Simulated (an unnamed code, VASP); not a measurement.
## FeSi in VASP and in the unnamed code

The input INCAR:

```
PREC = Accurate
ENCUT = 600
EDIFF = 1E-7
ISMEAR = 0
SIGMA = 0.1
LREAL = F
LASPH = T
NELM = 150
ALGO = Normal
ISIF = 3
LWAVE = F
LCHARG = F
ISPIN = 2
MAGMOM = 4 4 0 0
LORBIT = 11
LMAXMIX = 4
GGA = PE
IBRION = 2
NSW = 90
EDIFFG = -0.04
```

Contents of KPOINTS:

```
regular mesh
0
Gamma
  6 6 6
```

POSCAR

```
FeSi
1.0
    0.0000000000      3.1122951000      3.1122951000
    3.1122951000      0.0000000000      3.1122951000
    3.1122951000      3.1122951000      0.0000000000
Fe Si
2 2
Direct
    0.7500000000      0.7500000000      0.7500000000
    0.5000000000      0.5000000000      0.5000000000
    0.2500000000      0.2500000000      0.2500000000
    0.0000000000      0.0000000000      0.0000000000
```

Input for the unnamed code:

```yaml
crystal:
  lattice:
    - [0.0, 3.1122951, 3.1122951]
    - [3.1122951, 0.0, 3.1122951]
    - [3.1122951, 3.1122951, 0.0]
  atoms:
    - { symbol: Fe, position: [0.75, 0.75, 0.75], spin: 4.0 }
    - { symbol: Fe, position: [0.5, 0.5, 0.5], spin: 4.0 }
    - { symbol: Si, position: [0.25, 0.25, 0.25] }
    - { symbol: Si, position: [0.0, 0.0, 0.0] }
basis:
  ecutwfc: 420
kpoints:
  mp_grid: { grid: [6, 6, 6] }
hamiltonian:
  xc: pbe
scf:
  occupations: { method: gaussian, width: 0.1 }
  lower_state_search: "off"
output:
  forces: true
  stress: true
  eigenvalues: true
  populations: true
magnetization:
  spin_polarized: true
relax:
  adjacent_minimum: "off"
  f_tol: 0.04
  max_steps: 70
  cell: { stress_tol: 0.4 }
```

Alike in both runs: task relaxation of cell and atoms; functional PBE; k mesh 6 × 6 × 6; occupations gaussian, width 0.1 eV; collinear spin.

|  | VASP | unnamed code |
| --- | --- | --- |
| version | VASP 6.6.1 | unnamed code |
| potentials or method | VASP PAW PBE potentials, release 64 (Fe, Si), cutoff 600 eV | scalar-relativistic, plane waves, PAW |
| valence electrons in the cell | 24 | 40 |

```csv
,VASP,unnamed code,unnamed code less VASP
"gap on the k mesh at the Fermi level, each at its own relaxed structure (eV)",none,none,-
net moment per atom (μB),0.88,0.88,0.000
size of the moment on the site where the two differ most (μB),0.01,0.04,+0.022
relaxed volume (Å³/atom),11.78,11.78,-0.004
relaxed cell length with the largest relative difference (Å),4.054,4.054,-0.0005
```

Site moments also hang on the region over which each program counts them. A gap of «none» marks a metal or a gap that the smearing closes. VASP's potentials hold 24 valence electrons a cell and the unnamed code's 40, so a difference there can come from the potentials and not from the codes.

Noted on VASP's run: the volume moved by over 15 %.

Cost of the runs:

|  | VASP | unnamed code |
| --- | --- | --- |
| wall time | not given | 24 s |
| run on | 1 core | 1 thread |
| processor | AMD EPYC 9R45 (Zen 5) | Arm Neoverse V1 |
| launch command | `mpirun -np 1 vasp_std > vasp.out` | `dft run input.yaml --threads 1 --pin off --max-ram 2560MiB --backend cpu --events-out ev --progress --plain --runs-dir out` |

Each run was timed once on a shared host, so it is rough. The unnamed code's time covers its whole relaxation, of 6 steps. The unnamed code was a development build.
